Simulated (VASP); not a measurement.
# TiN (Fm-3m) in VASP: notebook

The runs below take TiN through single point, with LDA.

Everything below comes from runs of VASP 6.6.1. Logs are shortened: lines on timing, memory, paths and dates and some standing lists are left out, and cuts for length are marked.

## 1. The cell of the first run

It takes space group Fm-3m (No. 225, cubic). The conventional cell has a = 4.294 Å, b = 4.294 Å, c = 4.294 Å, α = 90.00°, β = 90.00°, γ = 90.00°. Within 2.8 Å of Ti (site symmetry m-3m) lie 6 N at 2.15 Å. N (site symmetry m-3m) has 6 Ti at 2.15 Å within 2.8 Å.

## 2. Single point, LDA

File INCAR:

```
SYSTEM = TiN
PREC = Accurate
ENCUT = 600
EDIFF = 1E-6
ISMEAR = 1
SIGMA = 0.05
LREAL = .False.
LASPH = .True.
NELM = 120
ALGO = Normal
ISIF = 2
LWAVE = .False.
LCHARG = .False.
NBANDS = 16
GGA_COMPAT = .False.
```

File KPOINTS:

```
Automatic mesh
0
Gamma
  12 12 12
  0 0 0
```

File POSCAR:

```
TiN
1.0
    0.0000000000      2.1468847767      2.1468847767
    2.1468847767      0.0000000000      2.1468847767
    2.1468847767      2.1468847767      0.0000000000
Ti N
1 1
Direct
    0.0000000000      0.0000000000      0.0000000000
    0.5000000000      0.5000000000      0.5000000000
```

Potentials or basis: VASP PAW LDA potentials, release 64 (Ti_sv, N).

On the command line:

```sh
$ cat potpaw_LDA.64/Ti_sv/POTCAR potpaw_LDA.64/N/POTCAR > POTCAR
$ mpirun -np 1 vasp_std > vasp.out
```

OUTCAR:

```text
SYSTEM = TiN
   PREC = Accurate
   ENCUT = 600
   EDIFF = 1E-6
   ISMEAR = 1
   LREAL = .False.
   LASPH = .True.
   NELM = 120
   ISIF = 2

 ion  position               nearest neighbor table
   1  0.000  0.000  0.000-   2 2.15   2 2.15   2 2.15   2 2.15   2 2.15   2 2.15
   2  0.500  0.500  0.500-   1 2.15   1 2.15   1 2.15   1 2.15   1 2.15   1 2.15

  LATTYP: Found a face centered cubic cell.
 ALAT       =     4.2937695534

  Lattice vectors:

 A1 = (   0.0000000000,   2.1468847767,   2.1468847767)
 A2 = (   2.1468847767,   0.0000000000,   2.1468847767)
 A3 = (   2.1468847767,   2.1468847767,   0.0000000000)

Analysis of symmetry for initial positions (statically):
=====================================================================
 Subroutine PRICEL returns:
 Original cell was already a primitive cell.

 Routine SETGRP: Setting up the symmetry group for a
 face centered cubic supercell.

 Subroutine GETGRP returns: Found 48 space group operations
 (whereof 48 operations were pure point group operations)
 out of a pool of 48 trial point group operations.

The static configuration has the point symmetry O_h .

Analysis of symmetry for dynamics (positions and initial velocities):
=====================================================================
 Subroutine PRICEL returns:
 Original cell was already a primitive cell.

 Routine SETGRP: Setting up the symmetry group for a
 face centered cubic supercell.

 Subroutine GETGRP returns: Found 48 space group operations
 (whereof 48 operations were pure point group operations)
 out of a pool of 48 trial point group operations.

The dynamic configuration has the point symmetry O_h .

 Subroutine INISYM returns: Found 48 space group operations
 (whereof 48 operations are pure point group operations),
 and found     1 'primitive' translations

----------------------------------------------------------------------------------------

                                     Primitive cell

  volume of cell :      19.7905

  direct lattice vectors                    reciprocal lattice vectors
     0.000000000  2.146884777  2.146884777    -0.232895592  0.232895592  0.232895592
     2.146884777  0.000000000  2.146884777     0.232895592 -0.232895592  0.232895592
     2.146884777  2.146884777  0.000000000     0.232895592  0.232895592 -0.232895592

  length of vectors
     3.036153568  3.036153568  3.036153568     0.403386997  0.403386997  0.403386997

  position of ions in fractional coordinates (direct lattice)
     0.000000000  0.000000000  0.000000000
     0.500000000  0.500000000  0.500000000

  ion indices of the primitive-cell ions
   primitive index   ion index
                 1           1
                 2           2

----------------------------------------------------------------------------------------

 KPOINTS: Automatic mesh

Automatic generation of k-mesh.
 Grid dimensions read from file:
 generate k-points for:   12   12   12

 Generating k-lattice:

  Cartesian coordinates                     Fractional coordinates (reciprocal lattice)
    -0.019407966  0.019407966  0.019407966     0.083333333  0.000000000  0.000000000
     0.019407966 -0.019407966  0.019407966     0.000000000  0.083333333  0.000000000
     0.019407966  0.019407966 -0.019407966     0.000000000  0.000000000  0.083333333

  Length of vectors
     0.033615583  0.033615583  0.033615583

  Shift w.r.t. Gamma in fractional coordinates (k-lattice)
     0.000000000  0.000000000  0.000000000

 Subroutine IBZKPT returns following result:
 ===========================================

 Found     72 irreducible k-points:

 Following reciprocal coordinates:
            Coordinates               Weight
  0.000000  0.000000  0.000000      1.000000
  0.083333  0.000000  0.000000      8.000000
  0.166667  0.000000  0.000000      8.000000
  0.250000  0.000000  0.000000      8.000000
  0.333333  0.000000  0.000000      8.000000
  0.416667  0.000000  0.000000      8.000000
[... 16 lines left out ...]
  0.500000  0.166667  0.000000     24.000000
 -0.416667  0.166667  0.000000     24.000000
 [... further k-points ...]
   k-points           NKPTS =     72   k-points in BZ     NKDIM =     72   number of bands    NBANDS=     16
   number of dos      NEDOS =    301   number of ions     NIONS =      2
   total plane-waves  NPLWV =  13824
   dimension x,y,z NGX =    24 NGY =   24 NGZ =   24
   dimension x,y,z NGXF=    48 NGYF=   48 NGZF=   48
   ions per type =               1   1
   NGX,Y,Z   is equivalent  to a cutoff of  13.14, 13.14, 13.14 a.u.
   NGXF,Y,Z  is equivalent  to a cutoff of  26.28, 26.28, 26.28 a.u.
 SYSTEM =  TiN
   PREC   = accura    normal or accurate (medium, high low for compatibility)
   ISTART =      0    job   : 0-new  1-cont  2-samecut
   ICHARG =      2    charge: 1-file 2-atom 10-const
   ISPIN  =      1    spin polarized calculation?
   LNONCOLLINEAR =      F non collinear calculations
   LSORBIT =      F    spin-orbit coupling
   LASPH  =      T    aspherical Exc in radial PAW
   ENCUT  =  600.0 eV  44.10 Ry    6.64 a.u.   6.06  6.06  6.06*2*pi/ulx,y,z
   NELM   =    120;   NELMIN=  2; NELMDL= -5     # of ELM steps
   EDIFF  = 0.1E-05   stopping-criterion for ELM
   LREAL  =      F    real-space projection
   EDIFFG = 0.1E-04   stopping-criterion for IOM
   NSW    =      0    number of steps for IOM
   IBRION =     -1    ionic relax: 0-MD 1-quasi-New 2-CG
   NFREE  =      0    steps in history (QN), initial steepest desc. (CG)
   ISIF   =      2    stress and relaxation
   ISYM   =      2    0-nonsym 1-usesym 2-fastsym
   POTIM  = 0.5000    time-step for ionic-motion
   TEBEG  =    0.0;   TEEND  =   0.0 temperature during run
   PSTRESS=    0.0 pullay stress
   NELECT =      17.0000    total number of electrons
   NUPDOWN=      -1.0000    fix difference up-down
   EMIN   =  10.00;   EMAX   =-10.00  energy-range for DOS
   EFERMI =   0.00;   METHOD = LEGACY
   ISMEAR =     1;   SIGMA  =   0.05  broadening in eV -4-tet -1-fermi 0-gaus
   EFERMI_NEDOS =   21; number of points for ismear=-14 and -15
   IALGO  =     38    algorithm
   IMIX   =      4    mixing-type and parameters
     AMIX     =   0.40;   BMIX     =  1.00
     AMIX_MAG =   1.60;   BMIX_MAG =  1.00
  volume/ion in A,a.u.               =       9.90        66.78
  Fermi-wavevector in a.u.,A,eV,Ry     =   1.556225  2.940839 32.951085  2.421836
  Thomas-Fermi vector in A             =   2.660052
   LORBIT       =      0    0 simple, 1 ext, 2 COOP (PROOUT), +10 PAW based schemes
   GGA     = CA    functional components
   LHFCALC =     F    Hartree Fock is set to
   AEXX    =    0.0000 exact exchange contribution
   IVDW    =     0    specifies the selected vdW correction
   LEPSILON=     F    determine dielectric tensor
   LRPA    =     F    only Hartree local field effects (RPA)
 non-spin polarized calculation
 Methfessel and Paxton  Order N= 1 SIGMA  =   0.05
  energy-cutoff  :      600.00
  volume of cell :       19.79
 maximum number of plane-waves:       684
   NGX = 13   NGY = 13   NGZ = 13

 number of electron      17.0000003 magnetization

 Free energy of the ion-electron system (eV)
  ---------------------------------------------------
  ext. energy  EPLUGINS =         0.00000000
  ---------------------------------------------------
  free energy    TOTEN  =       -21.55684270 eV

  energy without entropy =      -21.55648587  energy(sigma->0) =      -21.55672376

 E-fermi :  10.6154     XC(G=0): -13.1735

 val. band max:       10.6121599200   @ k =   0.5000   0.2500   0.0833
 cond. band min:      10.6521208247   @ k =   0.0833   0.0833   0.0000
 fundamental gap:      0.0399609047
 Fermi energy:        10.6154082584

 k-point     1 :       0.0000    0.0000    0.0000
  band No.  band energies     occupation
      1     -46.5183      2.00000
      2     -22.9015      2.00000
      3     -22.9015      2.00000
      4     -22.9015      2.00000
      5      -5.9269      2.00000
      6       8.7318      2.00000
[... 8 lines left out ...]
     15      23.7518      0.00000
     16      29.9743      0.00000

 k-point     2 :       0.0833    0.0000    0.0000
  band No.  band energies     occupation
      1     -46.5125      2.00000
      2     -22.9423      2.00000
      3     -22.9050      2.00000
      4     -22.9050      2.00000
      5      -5.7980      2.00000
      6       8.0193      2.00000
[... 8 lines left out ...]
     15      23.8195      0.00000
     16      29.7908      0.00000

 k-point     3 :       0.1667    0.0000    0.0000
  band No.  band energies     occupation
      1     -46.4966      2.00000
      2     -23.0524      2.00000
      3     -22.9145      2.00000
      4     -22.9145      2.00000
      5      -5.4323      2.00000
      6       6.7073      2.00000
[... 8 lines left out ...]
     15      23.7263      0.00000
     16      29.0531      0.00000

 k-point     4 :       0.2500    0.0000    0.0000
  band No.  band energies     occupation
      1     -46.4747      2.00000
      2     -23.1996      2.00000
      3     -22.9275      2.00000
      4     -22.9275      2.00000
      5      -4.8928      2.00000
      6       5.3208      2.00000
[... 8 lines left out ...]
     15      23.3012      0.00000
     16      27.7545      0.00000
[... 324 lines left out ...]
 k-point    22 :       0.4167    0.1667    0.0000
  band No.  band energies     occupation
      1     -46.4350      2.00000
      2     -23.3533      2.00000
      3     -23.0086      2.00000
      4     -22.9916      2.00000
      5      -4.1402      2.00000
      6       3.9802      2.00000
[... 8 lines left out ...]
     15      23.2211      0.00000
     16      24.8754      0.00000

 k-point    23 :       0.5000    0.1667    0.0000
  band No.  band energies     occupation
      1     -46.4237      2.00000
      2     -23.4152      2.00000
      3     -23.0356      2.00000
      4     -22.9876      2.00000
      5      -3.8210      2.00000
      6       3.5509      2.00000
[... 8 lines left out ...]
     15      23.3749      0.00000
     16      24.1929      0.00000

 k-point    24 :      -0.4167    0.1667    0.0000
  band No.  band energies     occupation
      1     -46.4222      2.00000
      2     -23.4216      2.00000
      3     -23.0549      2.00000
      4     -22.9738      2.00000
      5      -3.7378      2.00000
      6       3.4249      2.00000
[... 8 lines left out ...]
     15      23.2467      0.00000
     16      24.1325      0.00000

 [... further k-points ...]

------------------------ aborting loop because EDIFF is reached ----------------------------------------

  FORCE on cell =-STRESS in cart. coord.  units (eV):
  Direction    XX          YY          ZZ          XY          YZ          ZX
  --------------------------------------------------------------------------------------
  -------------------------------------------------------------------------------------
  Total       -2.7578108     -2.7578108     -2.7578108      0.0000000      0.0000000      0.0000000
  in kB     -223.2640748   -223.2640748   -223.2640748      0.0000000      0.0000000      0.0000000
  external PRESSURE =    -223.2640748 kB  Pullay stress =       0.0000000 kB

 VOLUME and BASIS-vectors are now :
 -----------------------------------------------------------------------------
  energy-cutoff  :      600.00
  volume of cell :       19.79
      direct lattice vectors                 reciprocal lattice vectors
     0.000000000  2.146884777  2.146884777    -0.232895592  0.232895592  0.232895592
     2.146884777  0.000000000  2.146884777     0.232895592 -0.232895592  0.232895592
     2.146884777  2.146884777  0.000000000     0.232895592  0.232895592 -0.232895592

 POSITION                                       TOTAL-FORCE (eV/Angst)
 -----------------------------------------------------------------------------------
      0.00000      0.00000      0.00000         0.000000      0.000000      0.000000
      2.14688      2.14688      2.14688        -0.000000     -0.000000     -0.000000
 -----------------------------------------------------------------------------------
    total drift:                                0.000000     -0.000000     -0.000000

  FREE ENERGIE OF THE ION-ELECTRON SYSTEM (eV)
  ---------------------------------------------------
  free  energy   TOTEN  =       -21.5568427023 eV

  energy  without entropy=      -21.5564858664  energy(sigma->0) =      -21.55672376
```

Run time: 15 s. Hardware: 1 thread of Intel Xeon 8481C, shared host; peak memory 0.15 GiB.

Results:

```yaml
Free_energy: -21.5568 eV
Pressure: -22.3 GPa
Band_gap_on_the_k_mesh: zero (an odd number of electrons rules out a gap without spin polarisation)
```

Caveat: the cell stands under tension; an odd number of electrons without spin polarisation forces a metal; a magnetic or distorted state may lie lower.

## 3. Single point, LDA

This run uses another cell than the first one, of 10.09 Å³/atom.

File INCAR:

```
  ALGO = Normal
  EDIFF = 1E-6
  ENCUT = 600
  GGA_COMPAT = F
  ISIF = 2
  ISMEAR = 1
  LASPH = T
  LCHARG = T
  LELF = T
  LREAL = F
  LVHAR = T
  LWAVE = F
  NBANDS = 16
  NELM = 120
  PREC = Accurate
  SIGMA = 0.05
```

File KPOINTS:

```
k-points
0
Gamma
  12 12 12
```

File POSCAR:

```
TiN
1.0
    0.0000000000      2.1605595707      2.1605595707
    2.1605595707      0.0000000000      2.1605595707
    2.1605595707      2.1605595707      0.0000000000
Ti N
1 1
Direct
    0.0000000000      0.0000000000      0.0000000000
    0.5000000000      0.5000000000      0.5000000000
```

Potentials or basis: VASP PAW LDA potentials, release 64 (Ti_sv, N).

On the command line:

```sh
$ cat potpaw_LDA.64/Ti_sv/POTCAR potpaw_LDA.64/N/POTCAR > POTCAR
$ mpirun -np 1 vasp_std > vasp.out
```

Run time: 20 s. Hardware: 1 thread of Intel Xeon 8481C, shared host; peak memory 0.15 GiB.

The run converged. Its results:

```
Free energy            : -21.4997 eV
Pressure               : -26.3 GPa
Band gap on the k mesh : zero (an odd number of electrons rules out a gap without spin polarisation)
```

Levels at points of the mesh, in eV from the Fermi level:
| k point | band 6 | band 7 | band 8 | band 9 | band 10 | band 11 | band 12 | band 13 |
| --- | --- | --- | --- | --- | --- | --- | --- | --- |
| (0.00, 0.00, 0.00) | -1.86 | -1.86 | -1.86 | -0.54 | -0.54 | -0.54 | 0.56 | 0.56 |
| (0.50, 0.00, 0.00) | -7.64 | -5.12 | -5.12 | 1.59 | 1.59 | 2.22 | 5.39 | 5.39 |
| (0.50, 0.50, 0.00) | -5.56 | -3.03 | -3.03 | -2.80 | 1.54 | 2.24 | 2.24 | 3.33 |

Caveat: the cell stands under tension; an odd number of electrons without spin polarisation forces a metal; a magnetic or distorted state may lie lower.

## 4. Single point, LDA

This run uses another cell than the first one, of 9.51 Å³/atom.

File INCAR:

```
PREC = Accurate ; ENCUT = 600
EDIFF = 1E-6 ; ISMEAR = 1
SIGMA = 0.05 ; LREAL = F
LASPH = T ; NELM = 120
ALGO = Normal ; ISIF = 2
LWAVE = F ; LCHARG = F
GGA = CA ; NBANDS = 16
GGA_COMPAT = F
```

File KPOINTS:

```
Automatic mesh
0
Gamma
  12 12 12
```

File POSCAR:

```
TiN
1.0
    0.0000000000      2.1190000000      2.1190000000
    2.1190000000      0.0000000000      2.1190000000
    2.1190000000      2.1190000000      0.0000000000
Ti N
1 1
Direct
    0.0000000000      0.0000000000      0.0000000000
    0.5000000000      0.5000000000      0.5000000000
```

On the command line:

```sh
$ cat potpaw_LDA.64/Ti_sv/POTCAR potpaw_LDA.64/N/POTCAR > POTCAR
$ mpirun -np 1 vasp_std > vasp.out
```

Wall time 20 s (1 thread of Intel Xeon 8481C, shared host); peak memory 0.14 GiB.

The run converged. Its results:

| Item | Value |
| --- | --- |
| Free energy | -21.6399 eV |
| Pressure | -12.8 GPa |
| Band gap on the k mesh | zero (an odd number of electrons rules out a gap without spin polarisation) |

Levels at points of the mesh, in eV from the Fermi level:
```
           k point  band 5  band 6  band 7  band 8  band 9  band 10  band 11  band 12  band 13  band 14
(0.00, 0.00, 0.00)  -16.78   -1.93   -1.93   -1.93   -0.58    -0.58    -0.58     0.62     0.62     5.65
(0.50, 0.00, 0.00)  -14.24   -8.01   -5.42   -5.42    1.75     1.75     2.44     5.83     5.83     6.20
(0.50, 0.50, 0.00)  -15.35   -5.71   -3.12   -3.12   -3.05     1.69     2.46     2.46     3.75    10.68
```

Caveat: the cell stands under tension; an odd number of electrons without spin polarisation forces a metal; a magnetic or distorted state may lie lower.

## 5. Overview

```csv
cell,gap on the mesh (eV),pressure (GPa)
"a = 3.036 Å, angles 60.0°, 2 atoms",none,-22.3
"a = 3.055 Å, angles 60.0°, 2 atoms",none,-26.3
"a = 2.997 Å, angles 60.0°, 2 atoms",none,-12.8
```

Alike in all rows: task single point; level LDA; potentials or basis VASP PAW LDA potentials, release 64 (Ti_sv, N); no spin polarisation; k mesh 12 × 12 × 12; cutoff (eV) 600; smearing methfessel-paxton 0.05 eV.

Caveats: the cell stands under tension; an odd number of electrons without spin polarisation forces a metal; a magnetic or distorted state may lie lower.

Total energies depend on the potentials used, so only differences within one code and one set of settings carry meaning.

The gap in the log of VASP goes by the Fermi energy; the results here count the filled bands.